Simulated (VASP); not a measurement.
# HfB (Fm-3m) in VASP: vibrations by perturbation theory with PBE

Aim: the vibrations by perturbation theory of HfB with PBE.

All numbers are computed with VASP 6.6.1; they aren't measurements. Logs are shortened: lines on timing, memory, paths and dates and some standing lists are left out, and cuts for length are marked.

**1. The cell of the first run**

The structure is cubic, space group Fm-3m (No. 225). The conventional cell has a = 4.836 Å, b = 4.836 Å, c = 4.836 Å, α = 90.00°, β = 90.00°, γ = 90.00°. Within 3.2 Å of Hf (site symmetry m-3m) lie 6 B at 2.42 Å. Within 3.2 Å of B (site symmetry m-3m) lie 6 Hf at 2.42 Å.

**2. Vibrations by perturbation theory, PBE**

INCAR

```
SYSTEM = HfB
ALGO = Normal
EDIFF = 1E-8
ENCUT = 520
GGA = PE
IBRION = 8
ISIF = 2
ISMEAR = -1
LASPH = .TRUE.
LCHARG = .FALSE.
LREAL = .FALSE.
LWAVE = .FALSE.
NBANDS = 14
NELM = 80
NSW = 1
PREC = Accurate
SIGMA = 0.15
```

KPOINTS

```
k-points
0
G
  16 16 16
  0 0 0
```

POSCAR

```
HfB
1.0
    0.0000000000      2.4180949836      2.4180949836
    2.4180949836      0.0000000000      2.4180949836
    2.4180949836      2.4180949836      0.0000000000
Hf B
1 1
Direct
    0.5000000000      0.5000000000      0.5000000000
    0.0000000000      0.0000000000      0.0000000000
```

Potentials or basis: VASP PAW PBE potentials, release 64 (Hf_pv, B).

Launch:

```
> cat potpaw_PBE.64/Hf_pv/POTCAR potpaw_PBE.64/B/POTCAR > POTCAR
> mpirun -np 1 vasp_std > vasp.out
```

OUTCAR:

```text
SYSTEM = HfB
   EDIFF = 1E-8
   ENCUT = 520
   GGA = PE
   IBRION = 8
   ISIF = 2
   ISMEAR = -1
   LASPH = .TRUE.
   LREAL = .FALSE.
   NELM = 80
   NSW = 1
   PREC = Accurate

 ion  position               nearest neighbor table
   1  0.500  0.500  0.500-   2 2.42   2 2.42   2 2.42   2 2.42   2 2.42   2 2.42
   2  0.000  0.000  0.000-   1 2.42   1 2.42   1 2.42   1 2.42   1 2.42   1 2.42

  LATTYP: Found a face centered cubic cell.
 ALAT       =     4.8361899672

  Lattice vectors:

 A1 = (   0.0000000000,   2.4180949836,   2.4180949836)
 A2 = (   2.4180949836,   0.0000000000,   2.4180949836)
 A3 = (   2.4180949836,   2.4180949836,   0.0000000000)

Analysis of symmetry for initial positions (statically):
=====================================================================
 Subroutine PRICEL returns:
 Original cell was already a primitive cell.

 Routine SETGRP: Setting up the symmetry group for a
 face centered cubic supercell.

 Subroutine GETGRP returns: Found 48 space group operations
 (whereof 48 operations were pure point group operations)
 out of a pool of 48 trial point group operations.

The static configuration has the point symmetry O_h .

Analysis of symmetry for dynamics (positions and initial velocities):
=====================================================================
 Subroutine PRICEL returns:
 Original cell was already a primitive cell.

 Routine SETGRP: Setting up the symmetry group for a
 face centered cubic supercell.

 Subroutine GETGRP returns: Found 48 space group operations
 (whereof 48 operations were pure point group operations)
 out of a pool of 48 trial point group operations.

The dynamic configuration has the point symmetry O_h .

 Subroutine INISYM returns: Found 48 space group operations
 (whereof 48 operations are pure point group operations),
 and found     1 'primitive' translations

----------------------------------------------------------------------------------------

                                     Primitive cell

  volume of cell :      28.2781

  direct lattice vectors                    reciprocal lattice vectors
     0.000000000  2.418094984  2.418094984    -0.206774342  0.206774342  0.206774342
     2.418094984  0.000000000  2.418094984     0.206774342 -0.206774342  0.206774342
     2.418094984  2.418094984  0.000000000     0.206774342  0.206774342 -0.206774342

  length of vectors
     3.419702721  3.419702721  3.419702721     0.358143667  0.358143667  0.358143667

  position of ions in fractional coordinates (direct lattice)
     0.500000000  0.500000000  0.500000000
     0.000000000  0.000000000  0.000000000

  ion indices of the primitive-cell ions
   primitive index   ion index
                 1           1
                 2           2

----------------------------------------------------------------------------------------

 KPOINTS: k-points

Automatic generation of k-mesh.
 Grid dimensions read from file:
 generate k-points for:   16   16   16

 Generating k-lattice:

  Cartesian coordinates                     Fractional coordinates (reciprocal lattice)
    -0.012923396  0.012923396  0.012923396     0.062500000  0.000000000  0.000000000
     0.012923396 -0.012923396  0.012923396     0.000000000  0.062500000  0.000000000
     0.012923396  0.012923396 -0.012923396     0.000000000  0.000000000  0.062500000

  Length of vectors
     0.022383979  0.022383979  0.022383979

[... 84 lines left out ...]
 non-spin polarized calculation
  energy-cutoff  :      520.00
  volume of cell :       28.28
 maximum number of plane-waves:       778
 NGX is ok and might be reduce to    28

--------------------------------------- Ionic step        1  -------------------------------------------

 number of electron      13.0000001 magnetization

 Free energy of the ion-electron system (eV)
  ---------------------------------------------------
  ext. energy  EPLUGINS =         0.00000000
  ---------------------------------------------------
  free energy    TOTEN  =       -17.50379500 eV

  energy without entropy =      -17.41757166  energy(sigma->0) =      -17.46068333

 E-fermi :   4.3269     XC(G=0): -11.6615

 val. band max:        4.3158866191   @ k =   0.2500   0.0000   0.0000
 cond. band min:       4.3662096523   @ k =   0.3750   0.1875   0.0625
 fundamental gap:      0.0503230332
 Fermi energy:         4.3269323638

 k-point     1 :       0.0000    0.0000    0.0000
  band No.  band energies     occupation
      1     -24.7466      2.00000
      2     -24.7466      2.00000
      3     -24.7466      2.00000
      4      -4.8371      2.00000
      5       6.3264      0.00000
      6       6.3264      0.00000
      7       6.3264      0.00000
      8       7.8498      0.00000
      9       7.8498      0.00000
     10       7.8498      0.00000
     11       7.9877      0.00000
     12       7.9877      0.00000
     13      15.2661      0.00000
     14      15.4271      0.00000
[... 377 lines left out ...]
      1     -24.7879      2.00000
      2     -24.7587      2.00000
      3     -24.7483      2.00000
      4      -4.5846      2.00000
      5       5.6426      0.00031
      6       5.6832      0.00024
      7       6.0763      0.00002
      8       6.4714      0.00000
      9       7.4213      0.00000
     10       8.4014      0.00000
     11       9.1860      0.00000
     12      10.1650      0.00000
     13      15.6404      0.00000
     14      16.0624      0.00000

 [... further k-points ...]

------------------------ aborting loop because EDIFF is reached ----------------------------------------

  FORCE on cell =-STRESS in cart. coord.  units (eV):
  Direction    XX          YY          ZZ          XY          YZ          ZX
  --------------------------------------------------------------------------------------
  -------------------------------------------------------------------------------------
  Total        0.0177853      0.0177853      0.0177853      0.0000000      0.0000000      0.0000000
  in kB        1.0076766      1.0076766      1.0076766      0.0000000      0.0000000      0.0000000
  external PRESSURE =       1.0076766 kB  Pullay stress =       0.0000000 kB

 VOLUME and BASIS-vectors are now :
 -----------------------------------------------------------------------------
  energy-cutoff  :      520.00
  volume of cell :       28.28
      direct lattice vectors                 reciprocal lattice vectors
     0.000000000  2.418094984  2.418094984    -0.206774342  0.206774342  0.206774342
     2.418094984  0.000000000  2.418094984     0.206774342 -0.206774342  0.206774342
     2.418094984  2.418094984  0.000000000     0.206774342  0.206774342 -0.206774342

 POSITION                                       TOTAL-FORCE (eV/Angst)
 -----------------------------------------------------------------------------------
      2.41809      2.41809      2.41809         0.000000     -0.000000     -0.000000
      0.00000      0.00000      0.00000        -0.000000      0.000000      0.000000
 -----------------------------------------------------------------------------------
    total drift:                                0.000000      0.000000      0.000000

  FREE ENERGIE OF THE ION-ELECTRON SYSTEM (eV)
  ---------------------------------------------------
  free  energy   TOTEN  =       -17.5037949980 eV

  energy  without entropy=      -17.4175716574  energy(sigma->0) =      -17.46068333

[... ionic steps 2 to 3 ...]

--------------------------------------- Ionic step        4  -------------------------------------------

------------------------ aborting loop because EDIFF is reached ----------------------------------------

[... ionic steps 5 to 6 ...]

--------------------------------------- Ionic step        7  -------------------------------------------

 Free energy of the ion-electron system (eV)
  ---------------------------------------------------
  ---------------------------------------------------
  free energy    TOTEN  =        -0.04172691 eV

  energy without entropy =       -0.04172690

------------------------ aborting loop because EDIFF is reached ----------------------------------------

 INTERNAL STRAIN TENSOR  FOR ION    2  DIRECTION 1   (eV/Angst):
 -----------------------------------------------------------------------------
     0.00415  0.00000  0.00000
     0.00000 -0.00497  0.00000
    -0.00000  0.00000 -0.00497

 INTERNAL STRAIN TENSOR FOR ION    2 for displacements in x,y,z  (eV/Angst):
          X           Y           Z          XY          YZ          ZX
  --------------------------------------------------------------------------------
  x     0.00000     0.00000     0.00000     0.00000     0.00000     0.00000
  y     0.00000     0.00000     0.00000     0.00000     0.00000     0.00000
  z     0.00000     0.00000     0.00000     0.00000     0.00000     0.00000

 SECOND DERIVATIVES (NOT SYMMETRIZED)
 ------------------------------------
               1X          1Y          1Z          2X          2Y          2Z
  1X    -7.687186    0.000000    0.000000    7.687186    0.000000    0.000000
  1Y     0.000000   -7.687186    0.000000    0.000000    7.687186    0.000000
  1Z     0.000000    0.000000   -7.687186    0.000000    0.000000    7.687186
  2X     7.682762    0.000000    0.000000   -7.682762    0.000000    0.000000
  2Y     0.000000    7.682762    0.000000    0.000000   -7.682762    0.000000
  2Z     0.000000    0.000000    7.682762    0.000000    0.000000   -7.682762

 Eigenvectors and eigenvalues of the dynamical matrix
 ----------------------------------------------------

   1 f  =   13.572290 THz    85.277211 2PiTHz  452.722853 cm-1    56.130455 meV
             X         Y         Z           dx          dy          dz
      2.418095  2.418095  2.418095     0.239042    0.000000    0.000000
      0.000000  0.000000  0.000000    -0.971009    0.000000    0.000000
[... 21 lines left out ...]
   6 f/i=    0.000907 THz     0.005698 2PiTHz    0.030248 cm-1     0.003750 meV
             X         Y         Z           dx          dy          dz
      2.418095  2.418095  2.418095     0.016194    0.200039   -0.950043
      0.000000  0.000000  0.000000     0.003987    0.049245   -0.233881

--------------------------------------------------------------------------------------------------------

 ELASTIC MODULI CONTR FROM IONIC RELAXATION (kBar)
 Direction    XX          YY          ZZ          XY          YZ          ZX
 --------------------------------------------------------------------------------
 XX           0.0000      0.0000      0.0000      0.0000      0.0000      0.0000
 YY           0.0000      0.0000      0.0000      0.0000      0.0000      0.0000
 ZZ           0.0000      0.0000      0.0000      0.0000      0.0000      0.0000
 XY           0.0000      0.0000      0.0000      0.0000      0.0000      0.0000
 YZ           0.0000      0.0000      0.0000      0.0000      0.0000      0.0000
 ZX           0.0000      0.0000      0.0000      0.0000      0.0000      0.0000
 --------------------------------------------------------------------------------
```

Wall time 7 min (1 thread of AMD EPYC 7R13 (Zen 3), shared host); peak memory 0.38 GiB.

What came out:

```yaml
Highest_phonon_frequency_at_Γ: 453 cm⁻¹
```

Phonon frequencies in cm⁻¹ (negative: imaginary):
```csv
q point,frequencies
"(0.000, 0.000, 0.000)",0 0 0 453 453 453
```

Caveat: spin-orbit coupling is left out, which moves the levels of the heavy elements.
